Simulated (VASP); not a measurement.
A run of VASP 6.6.1 is set up as follows.

The input POSCAR:

```
Pt
1.0
   -1.3917416692      1.3917416692      1.9688226252
    1.3917416692     -1.3917416692      1.9688226252
    1.3917416692      1.3917416692     -1.9688226252
Pt
1
Direct
    0.0000000000      0.0000000000      0.0000000000
```

The input INCAR.step1:

```
SYSTEM = Pt
PREC     = Accurate       ! precision mode
ENCUT    = 520            ! plane-wave cutoff, eV
ISMEAR   = 0              ! smearing method
SIGMA    = 0.1            ! smearing width, eV
LREAL    = .False.        ! projectors in reciprocal space
LASPH    = .True.         ! aspherical terms in the spheres
NELM     = 80             ! most SCF steps
NBANDS   = 11             ! bands
GGA      = PE             ! functional
ALGO     = Normal         ! electronic algorithm
EDIFF    = 1E-4           ! SCF threshold, eV
LWAVE    = .True.         ! write WAVECAR
LCHARG   = .False.        ! write CHGCAR
```

The input INCAR.step2:

```
SYSTEM = Pt
PREC     = Accurate       ! precision mode
ENCUT    = 520            ! plane-wave cutoff, eV
EDIFF    = 1E-6           ! SCF threshold, eV
ISMEAR   = 0              ! smearing method
SIGMA    = 0.1            ! smearing width, eV
LREAL    = .False.        ! projectors in reciprocal space
LASPH    = .True.         ! aspherical terms in the spheres
NELM     = 80             ! most SCF steps
ALGO     = Normal         ! electronic algorithm
ISIF     = 2              ! what is computed and relaxed
LWAVE    = .False.        ! write WAVECAR
LCHARG   = .False.        ! write CHGCAR
METAGGA  = R2SCAN         ! meta-GGA
LMIXTAU  = .True.       
NBANDS   = 11             ! bands
ISTART   = 1
```

File KPOINTS:

```
Automatic mesh
0
Gamma
  8 8 8
  0 0 0
```

Potentials or basis: VASP PAW PBE potentials, release 64 (Pt).

Command:

```console
$ cat potpaw_PBE.64/Pt/POTCAR > POTCAR
$ cp INCAR.step1 INCAR
$ mpirun -np 1 vasp_std > vasp.out
$ cp INCAR.step2 INCAR
$ mpirun -np 1 vasp_std > vasp.out
```

Q: What does it give for the band gap on the k mesh?

A: Zero (bands 5 and 6 overlap by 2.33 eV).

Q: Estimate the pressure.

A: 0.7 GPa.

Caveat: the PAW data sets were made with another functional, which shifts forces and pressure a little; spin-orbit coupling is left out, which moves the levels of the heavy elements.

Cost: the r2SCAN single point behind this took 14 s (wall time) on one MPI rank of Intel Xeon 6975P-C (Granite Rapids). The host was shared, so the time is rough.
